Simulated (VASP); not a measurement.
# TaSi10N16 (a cell with a defect) in VASP: a series of runs

TaSi10N16 (a cell with a defect) is run at these levels: PBE; tasks: single point.

All numbers are computed with VASP 6.6.1; they aren't measurements. Logs are shortened: lines on timing, memory, paths and dates and some standing lists are left out, and cuts for length are marked.

## Step 1: The cell of the first run

The cell holds a defect, 27 atoms: a = 7.663 Å, b = 7.663 Å, c = 5.852 Å, α = 90.00°, β = 90.00°, γ = 120.00°.

## Step 2: Single point, PBE

INCAR

```
  ALGO = Normal
  EDIFF = 1E-6
  ENCUT = 520
  GGA = PE
  GGA_COMPAT = F
  ISIF = 2
  ISMEAR = -1
  LASPH = T
  LCHARG = F
  LREAL = F
  LWAVE = F
  NBANDS = 84
  NELECT = 134.0
  NELM = 120
  PREC = Accurate
  SIGMA = 0.01
```

KPOINTS

```
k-points
0
Gamma
  1 1 1
```

POSCAR

```
TaSi10N16
1.0
    7.6633883300      0.0000000000      0.0000000000
   -3.8316941700      6.6366889800      0.0000000000
    0.0000000000      0.0000000000      5.8522780000
Si Ta N
10 1 16
Direct
    0.2286333851      0.8152944215      0.3866481176
    0.8342167135      0.6046985299      0.1244472009
    0.1727490117      0.4025242539      0.3788177597
    0.5944891184      0.7740920202      0.3754857950
    0.7792940506      0.1830441560      0.1244521699
    0.2286369867      0.8153005684      0.8622505752
    0.8169854705      0.5890171866      0.6244478351
    0.1727518144      0.4025342569      0.8701200134
    0.5944932298      0.7740935583      0.8734180652
    0.7607717752      0.1884695963      0.6244527848
    0.3967530122      0.2251910952      0.1244612715
    0.3355722445      0.6597568843      0.3690058415
    0.6941159295      0.3488062471      0.1244454550
    0.9650023930      0.6815001087      0.3760439604
    0.2896084720      0.9330826236      0.1244503707
    0.6723478688      0.7074084520      0.1244536190
    0.3064996644      0.2858676843      0.3828493402
    0.0340967895      0.3426962535      0.1244660698
    0.7086084427      0.0377556198      0.3721993556
    0.3355760733      0.6597661712      0.8799119621
    0.6740635810      0.3442250457      0.6244409878
    0.9650033461      0.6814993094      0.8728514375
    0.3062696755      0.9388199128      0.6244479720
    0.6772669011      0.7183664959      0.6244499503
    0.3064990232      0.2858703807      0.8660767466
    0.0268052449      0.3393975395      0.6244681550
    0.7086030147      0.0377545899      0.8767064413
```

Potentials or basis: VASP PAW PBE potentials, release 64 (Si, Ta_pv, N).

The run is started by

```bash
> cat potpaw_PBE.64/Si/POTCAR potpaw_PBE.64/Ta_pv/POTCAR potpaw_PBE.64/N/POTCAR > POTCAR
> mpirun -np 1 vasp_gam > vasp.out
```

OUTCAR:

```text
EDIFF = 1E-6
   ENCUT = 520
   GGA = PE
   ISIF = 2
   ISMEAR = -1
   LASPH = T
   LREAL = F
   NELECT = 134.0
   NELM = 120
   PREC = Accurate

 ion  position               nearest neighbor table
   1  0.229  0.815  0.387-  23 1.62  15 1.72  14 1.75  12 1.75   6 2.78   3 2.97   4 2.97   2 3.04
                             6 3.07   7 3.07  11 3.14
   2  0.834  0.605  0.124-  13 1.70  22 1.71  14 1.71  16 1.77   7 2.93   7 2.93   1 3.04   6 3.04
                             5 3.04   9 3.10   4 3.10  11 3.15
   3  0.173  0.403  0.379-  17 1.66  12 1.73  26 1.74  18 1.75   8 2.88   1 2.97   8 2.98   5 3.01
                            11 3.06   4 3.06  10 3.09
   4  0.594  0.774  0.375-  12 1.72  24 1.73  16 1.76  19 1.76   9 2.91   9 2.94   1 2.97   3 3.06
                             7 3.08   5 3.09   2 3.10  10 3.13
   5  0.779  0.183  0.124-  13 1.69  18 1.71  27 1.74  19 1.74  10 2.93  10 2.93   8 3.01   3 3.01
                             2 3.04   9 3.09   4 3.09  11 3.11
   6  0.229  0.815  0.862-  23 1.62  15 1.72  22 1.75  20 1.75   1 2.78   8 2.97   9 2.97   2 3.04
                             1 3.07   7 3.07  11 3.14
   7  0.817  0.589  0.624-  21 1.63  14 1.76  22 1.76  24 1.79  10 2.88   2 2.93   2 2.93   1 3.07
                             6 3.07   4 3.08   9 3.08
   8  0.173  0.403  0.870-  25 1.66  20 1.73  26 1.74  18 1.75   3 2.88   6 2.97   3 2.98   5 3.01
                            11 3.06   9 3.06  10 3.09
   9  0.594  0.774  0.873-  20 1.72  24 1.73  16 1.76  27 1.76   4 2.91   4 2.94   6 2.97   8 3.06
                             7 3.08   5 3.09   2 3.10  10 3.13
  10  0.761  0.188  0.624-  21 1.63  26 1.77  19 1.79  27 1.79   7 2.88   5 2.93   5 2.93   3 3.09
                             8 3.09   9 3.13   4 3.13
  11  0.397  0.225  0.124-  25 1.82  17 1.82  15 1.96  13 1.98   8 3.06   3 3.06   5 3.11   1 3.14
                             6 3.14   2 3.15
  12  0.336  0.660  0.369-   4 1.72   3 1.73   1 1.75
  13  0.694  0.349  0.124-   5 1.69   2 1.70  11 1.98
  14  0.965  0.682  0.376-   2 1.71   1 1.75   7 1.76
  15  0.290  0.933  0.124-   6 1.72   1 1.72  11 1.96
  16  0.672  0.707  0.124-   4 1.76   9 1.76   2 1.77
  17  0.306  0.286  0.383-   3 1.66  11 1.82
  18  0.034  0.343  0.124-   5 1.71   8 1.75   3 1.75
  19  0.709  0.038  0.372-   5 1.74   4 1.76  10 1.79
  20  0.336  0.660  0.880-   9 1.72   8 1.73   6 1.75
  21  0.674  0.344  0.624-  10 1.63   7 1.63
  22  0.965  0.681  0.873-   2 1.71   6 1.75   7 1.76
  23  0.306  0.939  0.624-   6 1.62   1 1.62
  24  0.677  0.718  0.624-   4 1.73   9 1.73   7 1.79
  25  0.306  0.286  0.866-   8 1.66  11 1.82
  26  0.027  0.339  0.624-   3 1.74   8 1.74  10 1.77
  27  0.709  0.038  0.877-   5 1.74   9 1.76  10 1.79

  LATTYP: Found a hexagonal cell.
 ALAT       =     7.6633883300
 C/A-ratio  =     0.7636671597

  Lattice vectors:

 A1 = (   7.6633883300,   0.0000000000,   0.0000000000)
 A2 = (  -3.8316941700,   6.6366889800,   0.0000000000)
 A3 = (   0.0000000000,   0.0000000000,   5.8522780000)

Analysis of symmetry for initial positions (statically):
=====================================================================
 Subroutine PRICEL returns:
 Original cell was already a primitive cell.

 Routine SETGRP: Setting up the symmetry group for a
 hexagonal supercell.

 Subroutine GETGRP returns: Found  1 space group operations
 (whereof  1 operations were pure point group operations)
 out of a pool of 24 trial point group operations.

The static configuration has the point symmetry C_1 .

Analysis of symmetry for dynamics (positions and initial velocities):
=====================================================================
 Subroutine PRICEL returns:
 Original cell was already a primitive cell.

 Routine SETGRP: Setting up the symmetry group for a
 hexagonal supercell.

 Subroutine GETGRP returns: Found  1 space group operations
 (whereof  1 operations were pure point group operations)
 out of a pool of 24 trial point group operations.

The dynamic configuration has the point symmetry C_1 .

 Subroutine INISYM returns: Found  1 space group operations
 (whereof  1 operations are pure point group operations),
 and found     1 'primitive' translations

----------------------------------------------------------------------------------------

                                     Primitive cell

  volume of cell :     297.6441

  direct lattice vectors                    reciprocal lattice vectors
     7.663388330  0.000000000  0.000000000     0.130490582  0.075338772  0.000000000
    -3.831694170  6.636688980  0.000000000     0.000000000  0.150677545  0.000000000
     0.000000000  0.000000000  5.852278000     0.000000000  0.000000000  0.170873632

  length of vectors
     7.663388330  7.663388339  5.852278000     0.150677545  0.150677545  0.170873632

  position of ions in fractional coordinates (direct lattice)
     0.228633385  0.815294421  0.386648118
     0.834216713  0.604698530  0.124447201
     0.172749012  0.402524254  0.378817760
     0.594489118  0.774092020  0.375485795
     0.779294051  0.183044156  0.124452170
     0.228636987  0.815300568  0.862250575
[... 19 lines left out ...]
     0.026805245  0.339397539  0.624468155
     0.708603015  0.037754590  0.876706441

  ion indices of the primitive-cell ions
   primitive index   ion index
                 1           1
                 2           2
                 3           3
                 4           4
                 5           5
                 6           6
[... 19 lines left out ...]
                26          26
                27          27

----------------------------------------------------------------------------------------

 KPOINTS: k-points

Automatic generation of k-mesh.
 Grid dimensions read from file:
 generate k-points for:    1    1    1

 Generating k-lattice:

  Cartesian coordinates                     Fractional coordinates (reciprocal lattice)
     0.130490582  0.075338772  0.000000000     1.000000000  0.000000000  0.000000000
     0.000000000  0.150677545  0.000000000     0.000000000  1.000000000  0.000000000
     0.000000000  0.000000000  0.170873632     0.000000000  0.000000000  1.000000000

  Length of vectors
     0.150677545  0.150677545  0.170873632

  Shift w.r.t. Gamma in fractional coordinates (k-lattice)
     0.000000000  0.000000000  0.000000000

 Subroutine IBZKPT returns following result:
 ===========================================

 Found      1 irreducible k-points:

 Following reciprocal coordinates:
            Coordinates               Weight
  0.000000  0.000000  0.000000      1.000000
   k-points           NKPTS =      1   k-points in BZ     NKDIM =      1   number of bands    NBANDS=     84
   number of dos      NEDOS =    301   number of ions     NIONS =     27
   total plane-waves  NPLWV = 172800
   dimension x,y,z NGX =    60 NGY =   60 NGZ =   48
   dimension x,y,z NGXF=   120 NGYF=  120 NGZF=   96
   ions per type =              10   1  16
   NGX,Y,Z   is equivalent  to a cutoff of  13.02, 13.02, 13.64 a.u.
   NGXF,Y,Z  is equivalent  to a cutoff of  26.03, 26.03, 27.27 a.u.
 SYSTEM =  unknown system
   PREC   = accura    normal or accurate (medium, high low for compatibility)
   ISTART =      0    job   : 0-new  1-cont  2-samecut
   ICHARG =      2    charge: 1-file 2-atom 10-const
   ISPIN  =      1    spin polarized calculation?
   LNONCOLLINEAR =      F non collinear calculations
   LSORBIT =      F    spin-orbit coupling
   LASPH  =      T    aspherical Exc in radial PAW
   ENCUT  =  520.0 eV  38.22 Ry    6.18 a.u.  14.25 14.25 10.88*2*pi/ulx,y,z
   NELM   =    120;   NELMIN=  2; NELMDL= -5     # of ELM steps
   EDIFF  = 0.1E-05   stopping-criterion for ELM
   LREAL  =      F    real-space projection
   EDIFFG = 0.1E-04   stopping-criterion for IOM
   NSW    =      0    number of steps for IOM
   IBRION =     -1    ionic relax: 0-MD 1-quasi-New 2-CG
   NFREE  =      0    steps in history (QN), initial steepest desc. (CG)
   ISIF   =      2    stress and relaxation
   ISYM   =      2    0-nonsym 1-usesym 2-fastsym
   POTIM  = 0.5000    time-step for ionic-motion
   TEBEG  =    0.0;   TEEND  =   0.0 temperature during run
   PSTRESS=    0.0 pullay stress
   NELECT =     134.0000    total number of electrons
   NUPDOWN=      -1.0000    fix difference up-down
   EMIN   =  10.00;   EMAX   =-10.00  energy-range for DOS
   EFERMI =   0.00;   METHOD = LEGACY
   ISMEAR =    -1;   SIGMA  =   0.01  broadening in eV -4-tet -1-fermi 0-gaus
   EFERMI_NEDOS =   21; number of points for ismear=-14 and -15
   IALGO  =     38    algorithm
   IMIX   =      4    mixing-type and parameters
     AMIX     =   0.40;   BMIX     =  1.00
     AMIX_MAG =   1.60;   BMIX_MAG =  1.00
  volume/ion in A,a.u.               =      11.02        74.39
  Fermi-wavevector in a.u.,A,eV,Ry     =   1.254712  2.371062 21.419678  1.574302
  Thomas-Fermi vector in A             =   2.388504
   LORBIT       =      0    0 simple, 1 ext, 2 COOP (PROOUT), +10 PAW based schemes
   GGA     = PE    functional components
   LHFCALC =     F    Hartree Fock is set to
   AEXX    =    0.0000 exact exchange contribution
   IVDW    =     0    specifies the selected vdW correction
   LEPSILON=     F    determine dielectric tensor
   LRPA    =     F    only Hartree local field effects (RPA)
 non-spin polarized calculation
  energy-cutoff  :      520.00
  volume of cell :      297.64
 maximum number of plane-waves:      3980
 NGX is ok and might be reduce to    60
   NGX = 29   NGY = 29   NGZ = 21

 number of electron     133.9999993 magnetization

 Free energy of the ion-electron system (eV)
  ---------------------------------------------------
  ext. energy  EPLUGINS =         0.00000000
  ---------------------------------------------------
  free energy    TOTEN  =      -197.85900458 eV

  energy without entropy =     -197.85900458  energy(sigma->0) =     -197.85900458

 E-fermi :   6.6236     XC(G=0): -10.7418

 val. band max:        6.3499887012   @ k =   0.0000   0.0000   0.0000
 cond. band min:       9.5034902942   @ k =   0.0000   0.0000   0.0000
 fundamental gap:      3.1535015929
 Fermi energy:         6.6235663594

 k-point     1 :       0.0000    0.0000    0.0000
  band No.  band energies     occupation
      1     -27.6766      2.00000
      2     -27.5804      2.00000
      3     -27.5330      2.00000
      4     -12.4010      2.00000
      5     -11.1142      2.00000
      6     -10.8314      2.00000
[... 71 lines left out ...]
     78      11.7131      0.00000
     79      11.7250      0.00000
 [bands above 79 left out]

------------------------ aborting loop because EDIFF is reached ----------------------------------------

  FORCE on cell =-STRESS in cart. coord.  units (eV):
  Direction    XX          YY          ZZ          XY          YZ          ZX
  --------------------------------------------------------------------------------------
  -------------------------------------------------------------------------------------
  Total       50.6995381     40.2023493     60.4812600     -2.1115919     -0.0004747     -0.0001388
  in kB      272.9086735    216.4037429    325.5623433    -11.3664100     -0.0025555     -0.0007469
  external PRESSURE =     271.6249199 kB  Pullay stress =       0.0000000 kB

 VOLUME and BASIS-vectors are now :
 -----------------------------------------------------------------------------
  energy-cutoff  :      520.00
  volume of cell :      297.64
      direct lattice vectors                 reciprocal lattice vectors
     7.663388330  0.000000000  0.000000000     0.130490582  0.075338772  0.000000000
    -3.831694170  6.636688980  0.000000000     0.000000000  0.150677545  0.000000000
     0.000000000  0.000000000  5.852278000     0.000000000  0.000000000  0.170873632

 POSITION                                       TOTAL-FORCE (eV/Angst)
 -----------------------------------------------------------------------------------
     -1.37185      5.41086      2.26277        -0.004428      0.006031     -0.025344
      4.07591      4.01320      0.72830        -0.019872     -0.011526      0.000239
     -0.21851      2.67143      2.21695        -0.030238      0.013419      0.004147
      1.58972      5.13741      2.19745         0.013980      0.005009     -0.003037
      5.27066      1.21481      0.72833        -0.020120     -0.004779      0.000242
     -1.37185      5.41090      5.04613        -0.004721      0.005905      0.025451
[... 19 lines left out ...]
     -1.09505      2.25248      3.65456         0.012391      0.000717     -0.000227
      5.28564      0.25057      5.13073        -0.001124      0.005714      0.005094
 -----------------------------------------------------------------------------------
    total drift:                                0.000346      0.000068     -0.000195

  FREE ENERGIE OF THE ION-ELECTRON SYSTEM (eV)
  ---------------------------------------------------
  free  energy   TOTEN  =      -197.8590045849 eV

  energy  without entropy=     -197.8590045849  energy(sigma->0) =     -197.85900458
```

Wall time 24 s (1 thread of AMD EPYC 9R45 (Zen 5), shared host); peak memory 0.36 GiB.

Results:

| Property | Result |
| --- | --- |
| Free energy | -197.8590 eV |
| Largest force | 0.181 eV/Å |

Forces on the atoms (eV/Å):
```
Si  -0.004  0.006 -0.025
Si  -0.020 -0.012  0.000
Si  -0.030  0.013  0.004
Si   0.014  0.005 -0.003
Si  -0.020 -0.005  0.000
Si  -0.005  0.006  0.025
Si  -0.015  0.032  0.000
Si  -0.030  0.013 -0.005
Si   0.014  0.005  0.003
Si   0.002 -0.027  0.000
Ta   0.147 -0.049  0.000
N   -0.013 -0.010  0.001
N    0.082  0.035  0.000
N    0.011  0.001 -0.002
N    0.012 -0.106  0.000
N    0.002 -0.003  0.000
N   -0.087  0.047  0.151
N    0.010  0.008  0.000
N   -0.001  0.005 -0.005
N   -0.013 -0.011 -0.001
N   -0.003  0.005  0.000
N    0.011  0.001  0.002
N    0.007 -0.005  0.000
N    0.006 -0.007  0.000
N   -0.087  0.048 -0.152
N    0.012  0.001  0.000
N   -0.001  0.006  0.005
```

Caveat: the k points lie up to 1.07 Å⁻¹ apart; the cell carries a net charge on a neutralising background, which shifts energy and pressure; the cell is charged against a uniform background, so pressure and absolute levels hang on convention; spin-orbit coupling is left out, which moves the levels of the heavy elements.

[end of part 1 of 3]
